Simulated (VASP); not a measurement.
# ZrSi10N16 (a cell with a defect) in VASP: settings compared

The runs below take ZrSi10N16 (a cell with a defect) through single point, with PBE, r2SCANh.

All numbers are computed with VASP 6.6.1; they aren't measurements. Logs are shortened: lines on timing, memory, paths and dates and some standing lists are left out, and cuts for length are marked.

## 1. The cell of the first run

The cell holds a defect, 27 atoms: a = 7.663 Å, b = 7.663 Å, c = 5.852 Å, α = 90.00°, β = 90.00°, γ = 120.00°.

## 2. Single point, PBE

Contents of INCAR:

```
PREC = Accurate ; ENCUT = 520
EDIFF = 1E-6 ; ISMEAR = -1
SIGMA = 0.01 ; LREAL = F
LASPH = T ; NELM = 120
ALGO = Normal ; ISIF = 2
LWAVE = F ; LCHARG = F
GGA = PE ; NBANDS = 85
NELECT = 136.0 ; GGA_COMPAT = F
```

Contents of KPOINTS:

```
Automatic mesh
0
Gamma
  1 1 1
```

Contents of POSCAR:

```
ZrSi10N16
1.0
    7.6633883300      0.0000000000      0.0000000000
   -3.8316941700      6.6366889800      0.0000000000
    0.0000000000      0.0000000000      5.8522780000
Si Zr N
10 1 16
Direct
    0.2387549131      0.8367232541      0.3495917316
    0.8163400561      0.5955655014      0.1113636434
    0.1752693821      0.3924612119      0.3871868356
    0.5278598844      0.6453647313      0.3862798384
    0.7517250748      0.1813542873      0.1308912529
    0.2268364283      0.8131399582      0.8648816751
    0.8466419103      0.6214326168      0.6133861037
    0.1649182307      0.3940996795      0.8936222784
    0.5879093411      0.7743495311      0.8753452929
    0.7804532642      0.1747891160      0.6079328426
    0.4507899909      0.2296675352     -0.2233186803
    0.3101334014      0.6568508805      0.3722664918
    0.6697563064      0.3451490656      0.0798998270
    0.9674816809      0.7001870984      0.3533159224
    0.3147483989      0.9478747639      0.0989472817
    0.6561940859      0.6985620411      0.1211167685
    0.3929001391      0.3890843774      0.4506400755
    0.0159306709      0.3388088559      0.1430335333
    0.6959535620      0.0443682084      0.3689033569
    0.3255404255      0.6530961467      0.8534731262
    0.7359923065      0.3711950353      0.6112763269
    0.9682187589      0.6938571348      0.8721899404
    0.2823283070      0.9435662902      0.6140345691
    0.6853470789      0.7206117409      0.6316856445
    0.2957961558      0.2918455281      0.9690981871
    0.0377684579      0.2885262524      0.6348269853
    0.6887221637      0.0368070586      0.8685460602
```

Potentials or basis: VASP PAW PBE potentials, release 64 (Si, Zr_sv, N).

On the command line:

```
$ cat potpaw_PBE.64/Si/POTCAR potpaw_PBE.64/Zr_sv/POTCAR potpaw_PBE.64/N/POTCAR > POTCAR
$ mpirun -np 1 vasp_gam > vasp.out
```

OUTCAR:

```text
PREC = Accurate
   ENCUT = 520
   EDIFF = 1E-6
   ISMEAR = -1
   LREAL = F
   LASPH = T
   NELM = 120
   ISIF = 2
   GGA = PE
   NELECT = 136.0

 ion  position               nearest neighbor table
   1  0.239  0.837  0.350-  15 1.65  23 1.70  12 1.72  14 1.80   6 2.84   6 3.02   7 3.03   2 3.14

   2  0.816  0.596  0.111-  13 1.68  22 1.73  14 1.75  16 1.76   4 2.91   7 2.92   7 2.95   5 2.96
                             9 3.04   6 3.08   1 3.14  11 3.42
   3  0.175  0.392  0.387-  17 1.72  26 1.73  12 1.76  18 1.79   4 2.41   8 2.89  10 2.93   8 2.97

   4  0.528  0.645  0.386-  12 1.72  17 1.74  16 1.77  24 1.78   3 2.41   7 2.87   2 2.91   9 2.99
                             9 3.11
   5  0.752  0.181  0.131-  19 1.67  13 1.69  18 1.77  27 1.81  10 2.80   2 2.96  10 3.07   8 3.07
                             9 3.10  11 3.26
   6  0.227  0.813  0.865-  15 1.64  23 1.71  22 1.72  20 1.73  11 2.81   1 2.84   7 2.92   9 2.93
                             8 3.01   1 3.02   2 3.08
   7  0.847  0.621  0.613-  21 1.66  22 1.72  14 1.73  24 1.75   4 2.87   6 2.92   2 2.92   2 2.95
                             1 3.03  11 3.17
   8  0.165  0.394  0.894-  25 1.61  20 1.75  26 1.76  18 1.77   3 2.89   3 2.97   6 3.01  10 3.06
                             5 3.07   9 3.09  11 3.10
   9  0.588  0.774  0.875-  16 1.73  20 1.75  24 1.75  27 1.76   6 2.93   4 2.99   2 3.04  10 3.08
                             8 3.09   5 3.10   4 3.11
  10  0.780  0.175  0.608-  19 1.65  21 1.70  26 1.72  27 1.79   5 2.80   3 2.93  11 2.93   8 3.06
                             5 3.07   9 3.08
  11  0.451  0.230  0.777-  25 1.86  21 2.13  23 2.13  13 2.29  17 2.42  15 2.66   6 2.81  10 2.93
                             8 3.10   7 3.17   5 3.26   2 3.42
  12  0.310  0.657  0.372-   4 1.72   1 1.72   3 1.76
  13  0.670  0.345  0.080-   2 1.68   5 1.69  11 2.29
  14  0.967  0.700  0.353-   7 1.73   2 1.75   1 1.80
  15  0.315  0.948  0.099-   6 1.64   1 1.65  11 2.66
  16  0.656  0.699  0.121-   9 1.73   2 1.76   4 1.77
  17  0.393  0.389  0.451-   3 1.72   4 1.74  11 2.42
  18  0.016  0.339  0.143-   5 1.77   8 1.77   3 1.79
  19  0.696  0.044  0.369-  10 1.65   5 1.67
  20  0.326  0.653  0.853-   6 1.73   9 1.75   8 1.75
  21  0.736  0.371  0.611-   7 1.66  10 1.70  11 2.13
  22  0.968  0.694  0.872-   7 1.72   6 1.72   2 1.73
  23  0.282  0.944  0.614-   1 1.70   6 1.71  11 2.13
  24  0.685  0.721  0.632-   7 1.75   9 1.75   4 1.78
  25  0.296  0.292  0.969-   8 1.61  11 1.86
  26  0.038  0.289  0.635-  10 1.72   3 1.73   8 1.76
  27  0.689  0.037  0.869-   9 1.76  10 1.79   5 1.81

  LATTYP: Found a hexagonal cell.
 ALAT       =     7.6633883300
 C/A-ratio  =     0.7636671597

  Lattice vectors:

 A1 = (   7.6633883300,   0.0000000000,   0.0000000000)
 A2 = (  -3.8316941700,   6.6366889800,   0.0000000000)
 A3 = (   0.0000000000,   0.0000000000,   5.8522780000)

Analysis of symmetry for initial positions (statically):
=====================================================================
 Subroutine PRICEL returns:
 Original cell was already a primitive cell.

 Routine SETGRP: Setting up the symmetry group for a
 hexagonal supercell.

 Subroutine GETGRP returns: Found  1 space group operations
 (whereof  1 operations were pure point group operations)
 out of a pool of 24 trial point group operations.

The static configuration has the point symmetry C_1 .

Analysis of symmetry for dynamics (positions and initial velocities):
=====================================================================
 Subroutine PRICEL returns:
 Original cell was already a primitive cell.

 Routine SETGRP: Setting up the symmetry group for a
 hexagonal supercell.

 Subroutine GETGRP returns: Found  1 space group operations
 (whereof  1 operations were pure point group operations)
 out of a pool of 24 trial point group operations.

The dynamic configuration has the point symmetry C_1 .

 Subroutine INISYM returns: Found  1 space group operations
 (whereof  1 operations are pure point group operations),
[... 43 lines left out ...]
   TEBEG  =    0.0;   TEEND  =   0.0 temperature during run
   PSTRESS=    0.0 pullay stress
   NELECT =     136.0000    total number of electrons
   NUPDOWN=      -1.0000    fix difference up-down
   EMIN   =  10.00;   EMAX   =-10.00  energy-range for DOS
   EFERMI =   0.00;   METHOD = LEGACY
   ISMEAR =    -1;   SIGMA  =   0.01  broadening in eV -4-tet -1-fermi 0-gaus
   EFERMI_NEDOS =   21; number of points for ismear=-14 and -15
   IALGO  =     38    algorithm
   IMIX   =      4    mixing-type and parameters
     AMIX     =   0.40;   BMIX     =  1.00
     AMIX_MAG =   1.60;   BMIX_MAG =  1.00
  volume/ion in A,a.u.               =      11.02        74.39
  Fermi-wavevector in a.u.,A,eV,Ry     =   1.260923  2.382800 21.632283  1.589928
  Thomas-Fermi vector in A             =   2.394409
   LORBIT       =      0    0 simple, 1 ext, 2 COOP (PROOUT), +10 PAW based schemes
   GGA     = PE    functional components
   LHFCALC =     F    Hartree Fock is set to
   AEXX    =    0.0000 exact exchange contribution
   IVDW    =     0    specifies the selected vdW correction
   LEPSILON=     F    determine dielectric tensor
   LRPA    =     F    only Hartree local field effects (RPA)
 non-spin polarized calculation
  energy-cutoff  :      520.00
  volume of cell :      297.64
 maximum number of plane-waves:      3980
 NGX is ok and might be reduce to    60
   NGX = 29   NGY = 29   NGZ = 21

 number of electron     136.0000001 magnetization

 Free energy of the ion-electron system (eV)
  ---------------------------------------------------
  ext. energy  EPLUGINS =         0.00000000
  ---------------------------------------------------
  free energy    TOTEN  =      -185.20727475 eV

  energy without entropy =     -185.20727475  energy(sigma->0) =     -185.20727475

 E-fermi :   6.8868     XC(G=0): -10.7869

 val. band max:        6.5723539396   @ k =   0.0000   0.0000   0.0000
 cond. band min:       9.5943578499   @ k =   0.0000   0.0000   0.0000
 fundamental gap:      3.0220039103
 Fermi energy:         6.8867831409

 k-point     1 :       0.0000    0.0000    0.0000
  band No.  band energies     occupation
      1     -41.3756      2.00000
      2     -19.8115      2.00000
      3     -19.6959      2.00000
      4     -19.4946      2.00000
      5     -11.9776      2.00000
      6     -10.7712      2.00000
[... 72 lines left out ...]
     79      12.1194      0.00000
     80      12.2963      0.00000
 [bands above 80 left out]

------------------------ aborting loop because EDIFF is reached ----------------------------------------

  FORCE on cell =-STRESS in cart. coord.  units (eV):
  Direction    XX          YY          ZZ          XY          YZ          ZX
  --------------------------------------------------------------------------------------
  -------------------------------------------------------------------------------------
  Total       64.3876063     54.6782123     56.4625416      0.0552881      3.5058479     -4.8193399
  in kB      346.5896706    294.3253320    303.9301322      0.2976085     18.8714995    -25.9418469
  external PRESSURE =     314.9483783 kB  Pullay stress =       0.0000000 kB

 VOLUME and BASIS-vectors are now :
 -----------------------------------------------------------------------------
  energy-cutoff  :      520.00
  volume of cell :      297.64
      direct lattice vectors                 reciprocal lattice vectors
     7.663388330  0.000000000  0.000000000     0.130490582  0.075338772  0.000000000
    -3.831694170  6.636688980  0.000000000     0.000000000  0.150677545  0.000000000
     0.000000000  0.000000000  5.852278000     0.000000000  0.000000000  0.170873632

 POSITION                                       TOTAL-FORCE (eV/Angst)
 -----------------------------------------------------------------------------------
     -1.37640      5.55307      2.04591        -0.007411     -0.006857      0.036600
      3.97391      3.95258      0.65173        -0.006428      0.029178      0.008379
     -0.16063      2.60464      2.26592        -0.025958      0.015464     -0.009167
      1.57235      4.28309      2.26062         0.015390      0.027077     -0.024781
      5.06587      1.20359      0.76601         0.022456     -0.009705     -0.012630
     -1.37737      5.39656      5.06153        -0.018781      0.000942     -0.011545
[... 19 lines left out ...]
     -0.81611      1.91486      3.71518        -0.038149      0.042329     -0.001181
      5.13691      0.24428      5.08297         0.015355      0.022948     -0.004500
 -----------------------------------------------------------------------------------
    total drift:                                0.000183     -0.000100     -0.000297

  FREE ENERGIE OF THE ION-ELECTRON SYSTEM (eV)
  ---------------------------------------------------
  free  energy   TOTEN  =      -185.2072747453 eV

  energy  without entropy=     -185.2072747453  energy(sigma->0) =     -185.20727475
```

Wall time 50 s (1 thread of Intel Xeon (Emerald Rapids), shared host); peak memory 0.39 GiB.

What came out:

```yaml
Free_energy: -185.2073 eV
Largest_force: 0.087 eV/Å
```

Forces on the atoms (eV/Å):
```
Si  -0.007 -0.007  0.037
Si  -0.006  0.029  0.008
Si  -0.026  0.015 -0.009
Si   0.015  0.027 -0.025
Si   0.022 -0.010 -0.013
Si  -0.019  0.001 -0.012
Si  -0.026 -0.023  0.002
Si  -0.014  0.015 -0.024
Si   0.016 -0.005 -0.002
Si  -0.016  0.008  0.014
Zr   0.077 -0.021  0.034
N   -0.026  0.026 -0.004
N    0.043 -0.008  0.027
N    0.004 -0.020  0.015
N   -0.037 -0.010  0.005
N    0.018  0.010  0.006
N    0.011 -0.014 -0.065
N    0.030 -0.020 -0.025
N    0.022  0.005  0.019
N   -0.019  0.003  0.025
N   -0.003 -0.032  0.008
N    0.015 -0.024  0.011
N   -0.003 -0.040  0.021
N   -0.004 -0.016 -0.007
N   -0.046  0.044 -0.040
N   -0.038  0.042 -0.001
N    0.015  0.023 -0.004
```

Caveat: the k points lie up to 1.07 Å⁻¹ apart, too coarse for converged energies, forces and pressures; the cell carries a net charge on a neutralising background, which shifts energy and pressure; the cell is charged against a uniform background, so pressure and absolute levels hang on convention.

## 3. Single point, r2SCANh

Contents of POSCAR:

```
ZrSi10N16
1.0
    7.6633883300      0.0000000000      0.0000000000
   -3.8316941700      6.6366889800      0.0000000000
    0.0000000000      0.0000000000      5.8522780000
Si Zr N
10 1 16
Direct
    0.2172431900      0.8278401900      0.3793674000
    0.8360723300      0.6058257500      0.1176807300
    0.1777744000      0.4065122100      0.3785778300
    0.5621550900      0.7308312200      0.3720855600
    0.7831891600      0.1663353100      0.1245490400
    0.2224615900      0.8246640500      0.8597948700
    0.8073597800      0.5834148400      0.6197029700
    0.1835479200      0.3932838600      0.8660694800
    0.5833875100      0.7643973200      0.8698773200
    0.7576434000      0.1733542200      0.6159836200
    0.4253679000      0.2530438500      0.1384652300
    0.3109621600      0.6670443900      0.3602294700
    0.7298722100      0.3538345800      0.1153267900
    0.9549113400      0.6878202400      0.3745545600
    0.2680451900      0.9401525300      0.1200931900
    0.6666104400      0.6991881600      0.1148655800
    0.3834644800      0.3907289100      0.3910032600
    0.0442792200      0.2938106400      0.1255179700
    0.6940315000      0.0169052300      0.3682015900
    0.3231123100      0.6595893100      0.8744558700
    0.6825726300      0.3383877400      0.6075705900
    0.9597911500      0.6805557200      0.8632880700
    0.2940463000      0.9485976500      0.6197945000
    0.6717240600      0.7146733100      0.6258690000
    0.3482293800      0.3164183200      0.8586400300
    0.0271315600      0.3153109400      0.6221757200
    0.6966094400      0.0285177000      0.8729317800
```

Contents of INCAR.step1:

```
ALGO = Normal
EDIFF = 1E-5
ENCUT = 580
GGA = PE
GGA_COMPAT = False
ISIF = 2
ISMEAR = -1
LASPH = True
LREAL = False
LWAVE = True
NBANDS = 85
NELECT = 136.0
NELM = 120
PREC = Accurate
SIGMA = 0.01
```

Contents of INCAR.step2:

```
AEXX = 0.1
ALGO = Normal
EDIFF = 1E-6
ENCUT = 580
GGA_COMPAT = False
ISIF = 2
ISMEAR = -1
ISTART = 1
LASPH = True
LCHARG = True
LELF = True
LHFCALC = True
LMIXTAU = True
LREAL = False
LVHAR = True
LWAVE = False
METAGGA = R2SCAN
NBANDS = 85
NELECT = 136.0
NELM = 120
PREC = Accurate
PRECFOCK = Fast
SIGMA = 0.01
```

Contents of KPOINTS:

```
k-points
0
Gamma
  1 1 1
```

Potentials or basis: VASP PAW PBE potentials, release 64 (Si, Zr_sv, N).

On the command line:

```
$ cat potpaw_PBE.64/Si/POTCAR potpaw_PBE.64/Zr_sv/POTCAR potpaw_PBE.64/N/POTCAR > POTCAR
$ cp INCAR.step1 INCAR
$ mpirun -np 1 vasp_gam > vasp.out
$ cp INCAR.step2 INCAR
$ mpirun -np 1 vasp_gam > vasp.out
```

Wall time 5.5 min (1 thread of Intel Xeon 8481C, shared host); peak memory 0.52 GiB.

It converged, with:

```
Free energy   : -269.6510 eV
Largest force : 0.556 eV/Å
```

Forces on the atoms (eV/Å):
```
Si   0.029 -0.029  0.021
Si   0.049 -0.058 -0.015
Si   0.292  0.052  0.023
Si   0.012 -0.056  0.029
Si   0.006  0.137 -0.052
Si  -0.063  0.037 -0.035
Si   0.005 -0.022 -0.019
Si   0.269 -0.092 -0.022
Si   0.058  0.047 -0.036
Si  -0.047  0.144  0.026
Zr  -0.077 -0.051 -0.104
N    0.021 -0.037  0.079
N    0.122  0.035  0.068
N    0.052 -0.117 -0.086
N    0.080 -0.215  0.049
N   -0.077 -0.023 -0.024
N   -0.470  0.095 -0.156
N   -0.163  0.155  0.031
N   -0.020  0.205 -0.047
N    0.061  0.009 -0.025
N    0.416  0.139  0.046
N    0.011 -0.075  0.074
N   -0.049 -0.490 -0.043
N   -0.129 -0.109  0.014
N   -0.461  0.212  0.228
N    0.048  0.102 -0.054
N    0.026  0.006  0.029
```

Levels at points of the mesh, in eV from the Fermi level:
```csv
k point,band 65,band 66,band 67,band 68,band 69,band 70,band 71,band 72
"(0.00, 0.00, 0.00)",-0.77,-0.64,-0.61,-0.35,4.02,4.28,4.48,4.86
```

Caveat: the k points lie up to 1.07 Å⁻¹ apart, too coarse for converged energies, forces and pressures; the cell carries a net charge on a neutralising background, which shifts energy and pressure; the cell is charged against a uniform background, so pressure and absolute levels hang on convention; the PAW data sets were made with another functional, which shifts forces and pressure a little.

## 4. Single point, PBE

Contents of INCAR:

```
SYSTEM = ZrSi10N16
PREC     = Accurate       ! precision mode
ENCUT    = 520            ! plane-wave cutoff, eV
EDIFF    = 1E-6           ! SCF threshold, eV
ISMEAR   = -1             ! smearing method
SIGMA    = 0.01           ! smearing width, eV
LREAL    = .False.        ! projectors in reciprocal space
LASPH    = .True.         ! aspherical terms in the spheres
NELM     = 120            ! most SCF steps
ALGO     = Normal         ! electronic algorithm
ISIF     = 2              ! what is computed and relaxed
LWAVE    = .False.        ! write WAVECAR
LCHARG   = .False.        ! write CHGCAR
GGA      = PE             ! functional
NELECT   = 136.0        
NBANDS   = 85             ! bands
GGA_COMPAT= .False.
```

Contents of KPOINTS:

```
regular mesh
0
Gamma
  1 1 1
  0 0 0
```

Contents of POSCAR:

```
ZrSi10N16
1.0
    7.6633883300      0.0000000000      0.0000000000
   -3.8316941700      6.6366889800      0.0000000000
    0.0000000000      0.0000000000      5.8522780000
Si Zr N
10 1 16
Direct
    0.2255232792      0.8378644859      0.3893323250
    0.8228876763      0.5954008108      0.1330545131
    0.1826727462      0.4136677202      0.3682624100
    0.5302211030      0.6509173495      0.3703330566
    0.7830032109      0.1785608763      0.1390904533
    0.2093741512      0.8030947384      0.8838884619
    0.8109139520      0.5838048177      0.6298798519
    0.1741845433      0.4138539576      0.8678256569
    0.5948365906      0.7751943801      0.8769501380
    0.7748257852      0.1811180249      0.6134279677
    0.4580512431      0.1986376044     -0.0995084307
    0.3204899034      0.6782620089      0.3879596971
    0.6967475598      0.3430850846      0.1290934915
    0.9570844020      0.6785490496      0.3857814000
    0.2688500546      0.9394675596      0.1257093392
    0.6857840134      0.7200875338      0.1212990907
    0.3892580065      0.3984316589      0.3295462041
    0.0403937589      0.3262971953      0.1202555654
    0.7237470901      0.0469533831      0.3774844599
    0.3350783356      0.6698424491      0.8917606101
    0.6720216945      0.3307320874      0.6340397705
    0.9533207355      0.6589816116      0.8781286535
    0.2799645502      0.9445560910      0.6475980806
    0.6672042166      0.7027617256      0.6322657604
    0.3221070943      0.3256712807      0.8206387325
    0.0324742545      0.3451785984      0.6180793189
    0.6999328834      0.0392159405      0.8763678007
```

On the command line:

```
$ cat potpaw_PBE.64/Si/POTCAR potpaw_PBE.64/Zr_sv/POTCAR potpaw_PBE.64/N/POTCAR > POTCAR
$ mpirun -np 1 vasp_gam > vasp.out
```

Run time: 74 s. Hardware: 1 thread of Intel Xeon (Emerald Rapids), shared host; peak memory 0.39 GiB.

It converged, with:

| Item | Value |
| --- | --- |
| Free energy | -185.1318 eV |
| Largest force | 0.482 eV/Å |

Forces on the atoms (eV/Å):
```
Si  -0.010 -0.028 -0.032
Si   0.034  0.026 -0.036
Si  -0.041 -0.022  0.023
Si  -0.009  0.172  0.006
Si   0.003 -0.036 -0.048
Si   0.004  0.053 -0.058
Si   0.002  0.011 -0.020
Si   0.067 -0.034  0.008
Si  -0.013 -0.017 -0.029
Si  -0.044 -0.032  0.014
Zr  -0.062  0.079  0.472
N   -0.016  0.004 -0.053
N    0.092  0.040 -0.034
N   -0.014  0.022 -0.027
N   -0.006 -0.030  0.004
N   -0.035 -0.062 -0.011
N    0.020 -0.051  0.088
N    0.057 -0.059 -0.015
N   -0.024 -0.046 -0.030
N   -0.026 -0.033 -0.039
N    0.026  0.016 -0.050
N   -0.019  0.057 -0.037
N    0.032 -0.018 -0.057
N   -0.016  0.016 -0.021
N   -0.048  0.023 -0.003
N    0.026 -0.045  0.004
N    0.021 -0.006 -0.016
```

Levels at points of the mesh, in eV from the Fermi level:
```
           k point  band 66  band 67  band 68  band 69  band 70  band 71
(0.00, 0.00, 0.00)    -1.13    -0.91    -0.25     2.18     2.76     2.89
```

Caveat: the k points lie up to 1.07 Å⁻¹ apart, too coarse for converged energies, forces and pressures; the cell carries a net charge on a neutralising background, which shifts energy and pressure; the cell is charged against a uniform background, so pressure and absolute levels hang on convention.
